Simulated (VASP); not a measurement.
# MnGe (P2_13) in VASP: relaxation of volume and atoms at fixed shape with LDA

Aim: the relaxation of volume and atoms at fixed shape of MnGe with LDA.

All numbers are computed with VASP 6.6.1; they aren't measurements. Logs are shortened: lines on timing, memory, paths and dates and some standing lists are left out, and cuts for length are marked.

### 1 The cell of the first run

Symmetry: P2_13, No. 198, cubic system. The conventional cell has a = 4.790 Å, b = 4.790 Å, c = 4.790 Å, α = 90.00°, β = 90.00°, γ = 90.00°. Mn (site symmetry 3) has 7 Ge at 2.43 to 2.69 Å and 6 Mn at 2.94 Å within 3.2 Å. Within 3.2 Å of Ge (site symmetry 3) lie 7 Mn at 2.43 to 2.69 Å and 6 Ge at 2.97 Å.

### 2 Relaxation of volume and atoms at fixed shape, LDA

Input file INCAR:

```
PREC     = Accurate       # precision mode
ENCUT    = 600            # plane-wave cutoff, eV
EDIFF    = 1E-7           # SCF threshold, eV
ISMEAR   = 0              # smearing method
SIGMA    = 0.05           # smearing width, eV
LREAL    = F              # projectors in reciprocal space
LASPH    = T              # aspherical terms in the spheres
NELM     = 80             # most SCF steps
ALGO     = Normal         # electronic algorithm
ISIF     = 8              # what is computed and relaxed
LWAVE    = F              # write WAVECAR
LCHARG   = F              # write CHGCAR
GGA      = CA             # functional
IBRION   = 2              # ionic algorithm
NSW      = 60             # ionic steps
EDIFFG   = -0.01          # ionic threshold
```

Input file KPOINTS:

```
Automatic mesh
0
Gamma
  8 8 8
```

Input file POSCAR:

```
MnGe
1.0
    4.7900000000      0.0000000000      0.0000000000
    0.0000000000      4.7900000000      0.0000000000
    0.0000000000      0.0000000000      4.7900000000
Mn Ge
4 4
Direct
    0.1360000000      0.1360000000      0.1360000000
    0.6360000000      0.3640000000      0.8640000000
    0.8640000000      0.6360000000      0.3640000000
    0.3640000000      0.8640000000      0.6360000000
    0.8430000000      0.8430000000      0.8430000000
    0.3430000000      0.6570000000      0.1570000000
    0.1570000000      0.3430000000      0.6570000000
    0.6570000000      0.1570000000      0.3430000000
```

Potentials or basis: VASP PAW LDA potentials, release 64 (Mn_pv, Ge_d).

Started as:

```console
$ cat potpaw_LDA.64/Mn_pv/POTCAR potpaw_LDA.64/Ge_d/POTCAR > POTCAR
$ mpirun -np 1 vasp_std > vasp.out
```

OUTCAR:

```text
PREC = Accurate
   ENCUT = 600
   EDIFF = 1E-7
   ISMEAR = 0
   LREAL = F
   LASPH = T
   NELM = 80
   ISIF = 8
   GGA = CA
   IBRION = 2
   NSW = 60
   EDIFFG = -0.01

 ion  position               nearest neighbor table
   1  0.136  0.136  0.136-   5 2.43   6 2.50   7 2.50   8 2.50   6 2.69   7 2.69   8 2.69   2 2.94
                             4 2.94   4 2.94   2 2.94   3 2.94   3 2.94
   2  0.636  0.364  0.864-   6 2.43   5 2.50   7 2.50   8 2.50   7 2.69   8 2.69   5 2.69   3 2.94
                             1 2.94   3 2.94   1 2.94   4 2.94   4 2.94
   3  0.864  0.636  0.364-   7 2.43   6 2.50   5 2.50   8 2.50   8 2.69   5 2.69   6 2.69   2 2.94
                             2 2.94   4 2.94   4 2.94   1 2.94   1 2.94
   4  0.364  0.864  0.636-   8 2.43   6 2.50   7 2.50   5 2.50   6 2.69   7 2.69   5 2.69   1 2.94
                             1 2.94   3 2.94   3 2.94   2 2.94   2 2.94
   5  0.843  0.843  0.843-   1 2.43   2 2.50   3 2.50   4 2.50   2 2.69   3 2.69   4 2.69
   6  0.343  0.657  0.157-   2 2.43   1 2.50   3 2.50   4 2.50   3 2.69   4 2.69   1 2.69
   7  0.157  0.343  0.657-   3 2.43   2 2.50   1 2.50   4 2.50   4 2.69   1 2.69   2 2.69
   8  0.657  0.157  0.343-   4 2.43   2 2.50   3 2.50   1 2.50   2 2.69   3 2.69   1 2.69

  LATTYP: Found a simple cubic cell.
 ALAT       =     4.7900000000

  Lattice vectors:

 A1 = (   4.7900000000,   0.0000000000,   0.0000000000)
 A2 = (   0.0000000000,   4.7900000000,   0.0000000000)
 A3 = (   0.0000000000,   0.0000000000,   4.7900000000)

Analysis of symmetry for initial positions (statically):
=====================================================================
 Subroutine PRICEL returns:
 Original cell was already a primitive cell.

 Routine SETGRP: Setting up the symmetry group for a
 simple cubic supercell.

 Subroutine GETGRP returns: Found 12 space group operations
 (whereof  3 operations were pure point group operations)
 out of a pool of 48 trial point group operations.

The static configuration has the point symmetry C_3 .
 The point group associated with its full space group is T   .

Analysis of symmetry for dynamics (positions and initial velocities):
=====================================================================
 Subroutine PRICEL returns:
 Original cell was already a primitive cell.

 Routine SETGRP: Setting up the symmetry group for a
 simple cubic supercell.

 Subroutine GETGRP returns: Found 12 space group operations
 (whereof  3 operations were pure point group operations)
 out of a pool of 48 trial point group operations.

The dynamic configuration has the point symmetry C_3 .
 The point group associated with its full space group is T   .

 Subroutine INISYM returns: Found 12 space group operations
 (whereof  3 operations are pure point group operations),
 and found     1 'primitive' translations

----------------------------------------------------------------------------------------

                                     Primitive cell

  volume of cell :     109.9022

  direct lattice vectors                    reciprocal lattice vectors
     4.790000000  0.000000000  0.000000000     0.208768267  0.000000000  0.000000000
     0.000000000  4.790000000  0.000000000     0.000000000  0.208768267  0.000000000
     0.000000000  0.000000000  4.790000000     0.000000000  0.000000000  0.208768267

  length of vectors
     4.790000000  4.790000000  4.790000000     0.208768267  0.208768267  0.208768267

  position of ions in fractional coordinates (direct lattice)
     0.136000000  0.136000000  0.136000000
     0.636000000  0.364000000  0.864000000
     0.864000000  0.636000000  0.364000000
     0.364000000  0.864000000  0.636000000
     0.843000000  0.843000000  0.843000000
     0.343000000  0.657000000  0.157000000
     0.157000000  0.343000000  0.657000000
     0.657000000  0.157000000  0.343000000

  ion indices of the primitive-cell ions
   primitive index   ion index
                 1           1
                 2           2
                 3           3
                 4           4
                 5           5
                 6           6
                 7           7
                 8           8

----------------------------------------------------------------------------------------

 KPOINTS: Automatic mesh

Automatic generation of k-mesh.
 Grid dimensions read from file:
 generate k-points for:    8    8    8

 Generating k-lattice:

  Cartesian coordinates                     Fractional coordinates (reciprocal lattice)
     0.026096033  0.000000000  0.000000000     0.125000000  0.000000000  0.000000000
     0.000000000  0.026096033  0.000000000     0.000000000  0.125000000  0.000000000
     0.000000000  0.000000000  0.026096033     0.000000000  0.000000000  0.125000000

  Length of vectors
     0.026096033  0.026096033  0.026096033

  Shift w.r.t. Gamma in fractional coordinates (k-lattice)
     0.000000000  0.000000000  0.000000000

 Subroutine IBZKPT returns following result:
 ===========================================

 Found     45 irreducible k-points:

 Following reciprocal coordinates:
            Coordinates               Weight
  0.000000  0.000000  0.000000      1.000000
  0.125000  0.000000  0.000000      6.000000
  0.250000  0.000000  0.000000      6.000000
  0.375000  0.000000  0.000000      6.000000
  0.500000  0.000000  0.000000      3.000000
  0.125000  0.125000  0.000000     12.000000
[... 16 lines left out ...]
  0.250000  0.125000  0.125000     24.000000
  0.375000  0.125000  0.125000     24.000000
 [... further k-points ...]
   k-points           NKPTS =     45   k-points in BZ     NKDIM =     45   number of bands    NBANDS=     64
   number of dos      NEDOS =    301   number of ions     NIONS =      8
   total plane-waves  NPLWV =  64000
   dimension x,y,z NGX =    40 NGY =   40 NGZ =   40
   dimension x,y,z NGXF=    80 NGYF=   80 NGZF=   80
   ions per type =               4   4
   NGX,Y,Z   is equivalent  to a cutoff of  13.88, 13.88, 13.88 a.u.
   NGXF,Y,Z  is equivalent  to a cutoff of  27.77, 27.77, 27.77 a.u.
 SYSTEM =  unknown system
   PREC   = accura    normal or accurate (medium, high low for compatibility)
   ISTART =      0    job   : 0-new  1-cont  2-samecut
   ICHARG =      2    charge: 1-file 2-atom 10-const
   ISPIN  =      1    spin polarized calculation?
   LNONCOLLINEAR =      F non collinear calculations
   LSORBIT =      F    spin-orbit coupling
   LASPH  =      T    aspherical Exc in radial PAW
   ENCUT  =  600.0 eV  44.10 Ry    6.64 a.u.   9.57  9.57  9.57*2*pi/ulx,y,z
   NELM   =     80;   NELMIN=  2; NELMDL= -5     # of ELM steps
   EDIFF  = 0.1E-06   stopping-criterion for ELM
   LREAL  =      F    real-space projection
   EDIFFG = -.1E-01   stopping-criterion for IOM
   NSW    =     60    number of steps for IOM
   IBRION =      2    ionic relax: 0-MD 1-quasi-New 2-CG
   NFREE  =      1    steps in history (QN), initial steepest desc. (CG)
   ISIF   =      8    stress and relaxation
   ISYM   =      2    0-nonsym 1-usesym 2-fastsym
   POTIM  = 0.5000    time-step for ionic-motion
   TEBEG  =    0.0;   TEEND  =   0.0 temperature during run
   PSTRESS=    0.0 pullay stress
   NELECT =     108.0000    total number of electrons
   NUPDOWN=      -1.0000    fix difference up-down
   EMIN   =  10.00;   EMAX   =-10.00  energy-range for DOS
   EFERMI =   0.00;   METHOD = LEGACY
   ISMEAR =     0;   SIGMA  =   0.05  broadening in eV -4-tet -1-fermi 0-gaus
   EFERMI_NEDOS =   21; number of points for ismear=-14 and -15
   IALGO  =     38    algorithm
   IMIX   =      4    mixing-type and parameters
     AMIX     =   0.40;   BMIX     =  1.00
     AMIX_MAG =   1.60;   BMIX_MAG =  1.00
  volume/ion in A,a.u.               =      13.74        92.71
  Fermi-wavevector in a.u.,A,eV,Ry     =   1.627598  3.075715 36.042872  2.649076
  Thomas-Fermi vector in A             =   2.720367
   LORBIT       =      0    0 simple, 1 ext, 2 COOP (PROOUT), +10 PAW based schemes
   GGA     = CA    functional components
   LHFCALC =     F    Hartree Fock is set to
   AEXX    =    0.0000 exact exchange contribution
   IVDW    =     0    specifies the selected vdW correction
   LEPSILON=     F    determine dielectric tensor
   LRPA    =     F    only Hartree local field effects (RPA)
 conjugate gradient relaxation of ions
 non-spin polarized calculation
 Gauss-broadening in eV      SIGMA  =   0.05
  energy-cutoff  :      600.00
  volume of cell :      109.90
 maximum number of plane-waves:      3743
 NGX is ok and might be reduce to    40

--------------------------------------- Ionic step        1  -------------------------------------------

 number of electron     108.0000026 magnetization

 Free energy of the ion-electron system (eV)
  ---------------------------------------------------
  ext. energy  EPLUGINS =         0.00000000
  ---------------------------------------------------
  free energy    TOTEN  =       -61.30861480 eV

  energy without entropy =      -61.29196809  energy(sigma->0) =      -61.30029145

 E-fermi :   8.5121     XC(G=0): -13.0736

 val. band max:        8.5119157368   @ k =   0.3750   0.2500   0.2500
 cond. band min:       8.5164952119   @ k =   0.5000   0.5000   0.1250
 fundamental gap:      0.0045794751
 Fermi energy:         8.5121496918

 k-point     1 :       0.0000    0.0000    0.0000
  band No.  band energies     occupation
      1     -38.8139      2.00000
      2     -38.8139      2.00000
      3     -38.8139      2.00000
      4     -38.8012      2.00000
      5     -38.8012      2.00000
      6     -38.8012      2.00000
[... 1597 lines left out ...]
     63      11.4849      0.00000
     64      11.7991      0.00000

 [... further k-points ...]

------------------------ aborting loop because EDIFF is reached ----------------------------------------

  FORCE on cell =-STRESS in cart. coord.  units (eV):
  Direction    XX          YY          ZZ          XY          YZ          ZX
  --------------------------------------------------------------------------------------
  -------------------------------------------------------------------------------------
  Total      -15.0577831    -15.0577831    -15.0577831      0.0000000      0.0000000     -0.0000000
  in kB     -219.5154440   -219.5154440   -219.5154440      0.0000000      0.0000000     -0.0000000
  external PRESSURE =    -219.5154440 kB  Pullay stress =       0.0000000 kB
[... 321 lines left out ...]
  energy  without entropy=      -62.3779288350  energy(sigma->0) =      -62.38451738

--------------------------------------- Ionic step        9  -------------------------------------------

 number of electron     107.9999905 magnetization

 Free energy of the ion-electron system (eV)
  ---------------------------------------------------
  ext. energy  EPLUGINS =         0.00000000
  ---------------------------------------------------
  free energy    TOTEN  =       -62.39155994 eV

  energy without entropy =      -62.37844177  energy(sigma->0) =      -62.38500086

 E-fermi :  10.3042     XC(G=0): -13.8615

 val. band max:       10.2990643698   @ k =   0.2500   0.0000   0.0000
 cond. band min:      10.3079624766   @ k =   0.3750   0.2500   0.2500
 fundamental gap:      0.0088981067
 Fermi energy:        10.3042006088

 k-point     1 :       0.0000    0.0000    0.0000
  band No.  band energies     occupation
      1     -37.0682      2.00000
      2     -37.0682      2.00000
      3     -37.0682      2.00000
      4     -37.0470      2.00000
      5     -37.0470      2.00000
      6     -37.0470      2.00000
[... 1597 lines left out ...]
     63      13.9162      0.00000
     64      14.3050      0.00000

 [... further k-points ...]

------------------------ aborting loop because EDIFF is reached ----------------------------------------

  FORCE on cell =-STRESS in cart. coord.  units (eV):
  Direction    XX          YY          ZZ          XY          YZ          ZX
  --------------------------------------------------------------------------------------
  -------------------------------------------------------------------------------------
  Total       -0.0115321     -0.0115321     -0.0115321      0.0000000      0.0000000      0.0000000
  in kB       -0.1925750     -0.1925750     -0.1925750      0.0000000      0.0000000      0.0000000
  external PRESSURE =      -0.1925750 kB  Pullay stress =       0.0000000 kB
[... 23 lines left out ...]
  FREE ENERGIE OF THE ION-ELECTRON SYSTEM (eV)
  ---------------------------------------------------
  free  energy   TOTEN  =       -62.3915599419 eV

  energy  without entropy=      -62.3784417739  energy(sigma->0) =      -62.38500086

 reached required accuracy - stopping structural energy minimisation
```

Run time: 68 min. Hardware: 1 thread of Intel Xeon 8259CL, shared host; peak memory 0.41 GiB.

What came out:

```
Free energy                           : -62.3916 eV
Relaxed volume                        : 11.99 Å³/atom
Relaxed cell                          : a = 4.578 Å, b = 4.578 Å, c = 4.578 Å, α = 90.00°, β = 90.00°, γ = 90.00°
Space group after relaxing (to 0.1 Å) : P2_13 (No. 198)
Energy gained by relaxing             : 135.4 meV/atom
Ionic steps                           : 9
Pressure after relaxing               : 0.0 GPa
Largest force after relaxing          : 0.006 eV/Å
Band gap on the k mesh                : zero (bands 54 and 55 overlap by 0.37 eV)
```

Forces on the atoms (eV/Å):
```
Mn  -0.004 -0.004 -0.004
Mn  -0.004  0.004  0.004
Mn   0.004 -0.004  0.004
Mn   0.004  0.004 -0.004
Ge   0.001  0.001  0.001
Ge   0.001 -0.001 -0.001
Ge  -0.001  0.001 -0.001
Ge  -0.001 -0.001  0.001
```

The path:
```tsv
step	energy change (eV)	largest force (eV/Å)	pressure (GPa)	volume (Å³)
1	0.0000	0.4537	-21.95	109.90
2	0.7268	1.3308	48.41	82.60
3	-1.0777	0.1158	-1.11	96.60
4	-1.0791	0.1372	-0.32	96.24
5	-1.0789	0.1532	0.29	95.98
6	-1.0820	0.0724	0.34	95.87
7	-1.0827	0.0046	0.39	95.77
8	-1.0825	0.0194	-0.56	96.19
9	-1.0829	0.0064	-0.02	95.94
```

Final structure:
```
Mn Ge
1.0
     4.57798    0.00000    0.00000
     0.00000    4.57798    0.00000
     0.00000    0.00000    4.57798
Mn Ge
4 4
Cartesian
  0.6242 0.6242 0.6242
  2.9132 1.6647 3.9537
  3.9537 2.9132 1.6647
  1.6647 3.9537 2.9132
  3.8611 3.8611 3.8611
  1.5721 3.0058 0.7168
  0.7168 1.5721 3.0058
  3.0058 0.7168 1.5721
```

Levels at points of the mesh, in eV from the Fermi level:
```csv
k point,band 52,band 53,band 54,band 55,band 56,band 57
"(0.00, 0.00, 0.00)",0.21,0.21,0.21,0.29,0.29,1.04
"(0.50, 0.00, 0.00)",-0.74,0.00,0.00,0.42,0.42,0.62
"(0.50, 0.50, 0.00)",-0.74,-0.57,-0.57,0.03,0.03,1.07
"(0.50, 0.50, 0.50)",-0.36,-0.09,-0.09,-0.09,-0.09,0.83
```

Caveat: the run has no spin polarisation.
